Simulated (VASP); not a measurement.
Au, a sheet with vacuum:

```
Au
1.0
     4.45723   -0.36104    0.00000
    -1.95029    4.02413    0.00000
     0.00000    0.00000   23.80000
Au
2
Cartesian
  0.1904 2.5591 7.0000
  2.3166 1.1040 7.0000
```

The cell was generated, and may not be a known phase.

Base run:

```yaml
Program: VASP 6.6.1
Functional: PBE
Potentials_or_basis: VASP PAW PBE potentials, release 64 (Au)
Cutoff: 520 eV
k_mesh: 4 × 4 × 1
Occupations: gaussian, width 0.1 eV
Spin: no spin polarisation
```

Its results: band gap on the k mesh 0.63 eV (least direct gap 0.64 eV); largest force 0.008 eV/Å.

Q: The run is repeated on the same cell with these changes: k mesh from 4 × 4 × 1 to 8 × 8 × 1; occupations from gaussian, width 0.1 eV to gaussian, width 0.02 eV. What comes out?

A: Band gap on the k mesh zero (filled and empty bands touch); largest force 0.078 eV/Å.

Caveats: spin-orbit coupling is left out, which moves the levels of the heavy elements.

A k mesh can miss the band edges.

Run times: of two timed runs behind this (PBE single point; inputs of 2 atoms), the shorter took 42 s of wall time and the longer 1.8 min, on one MPI rank of Intel Xeon 6975P-C (Granite Rapids). Launch command: `mpirun -np 1 vasp_std > vasp.out`. The hosts were shared with other jobs, which can slow a run.
